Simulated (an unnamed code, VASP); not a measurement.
**Two plane-wave programs on Ge**

```
Ge
1.0
     1.36222   -2.53550    0.00000
     1.36222    2.53550    0.00000
     0.00000    0.00000    2.83314
Ge
1
Cartesian
  1.3622 0.0000 0.0000
```

Change from the starting cell: strain -0.025 along x and y, +0.050 along z, atoms carried along.

Alike in both runs: task single point; functional r2SCAN; k mesh 20 × 20 × 18; occupations gaussian, width 0.15 eV; no spin polarisation.

```csv
,VASP,unnamed code
version,VASP 6.6.1,unnamed code
potentials or method,"VASP PAW PBE potentials, release 64 (Ge_d)","scalar-relativistic, plane waves, PAW"
plane-wave cutoff (eV),520,500
valence electrons in the cell,14,14
```

|  | VASP | unnamed code | unnamed code less VASP |
| --- | --- | --- | --- |
| gap on the k mesh at the Fermi level (eV) | none | none | - |
| pressure (GPa) | -2.5 | -2.3 | +0.20 |
| traceless stress, the component that is largest in VASP (GPa) | -7.43 | -7.48 | -0.048 |

VASP's potentials were made for PBE, not for r2SCAN. A gap of «none» marks a metal or a gap that the smearing closes.

Time and hardware:

|  | VASP | unnamed code |
| --- | --- | --- |
| wall time | not given | 24 s |
| run on | 1 core | 1 thread |
| processor | Intel Xeon 6975P-C (Granite Rapids) | Intel Xeon Platinum 8488C (Sapphire Rapids) |
| launch command | `mpirun -np 1 vasp_std > vasp.out` | `dft run input.yaml --threads 1 --pin off --max-ram 2560MiB --backend cpu --events-out ev --progress --plain --runs-dir out` |

Each time is that of a single run on a host shared with other jobs, which can slow it. A run may also have computed things that aren't shown. The unnamed code was a development build. These times show the scale of the cost.
